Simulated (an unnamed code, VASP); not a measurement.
**Two plane-wave programs on Ti**

```xyz
2
Lattice="2.9888 0.0000 0.0000 -1.4944 2.5884 0.0000 0.0000 0.0000 4.7416" Properties=species:S:1:pos:R:3 pbc="T T T"
Ti    1.4944    0.8628    3.5562
Ti    0.0000    1.7256    1.1854
```

Alike in both runs: task single point; functional r2SCAN50; k mesh 5 × 5 × 3; occupations fermi-dirac, width 0.05 eV; no spin polarisation.

```csv
,VASP,unnamed code
version,VASP 6.6.1,unnamed code
potentials or method,"VASP PAW PBE potentials, release 64 (Ti_sv)",unnamed-code PAW
plane-wave cutoff (eV),520,500
valence electrons in the cell,24,24
```

```csv
,VASP,unnamed code,unnamed code less VASP
gap on the k mesh at the Fermi level (eV),none,none,-
pressure (GPa),-10.4,-9.6,+0.84
"traceless stress, the component that is largest in VASP (GPa)",-1.29,-1.83,-0.546
```

VASP's potentials were made for PBE, not for r2SCAN50. A gap of «none» marks a metal or a gap that the smearing closes.

The k mesh is coarse, so the values compare programs but aren't converged.

How long it took:

- unnamed code: 28 s of wall time on 2 threads of an Arm Neoverse V2, started by `dft run input.yaml --threads 2 --pin off --max-ram 5632MiB --backend cpu --events-out ev --progress --plain --runs-dir out`.

Each time is that of a single run on a shared host, so it is rough. A run may also have computed things that aren't shown. The unnamed code was a development build. These times show the scale of the cost.
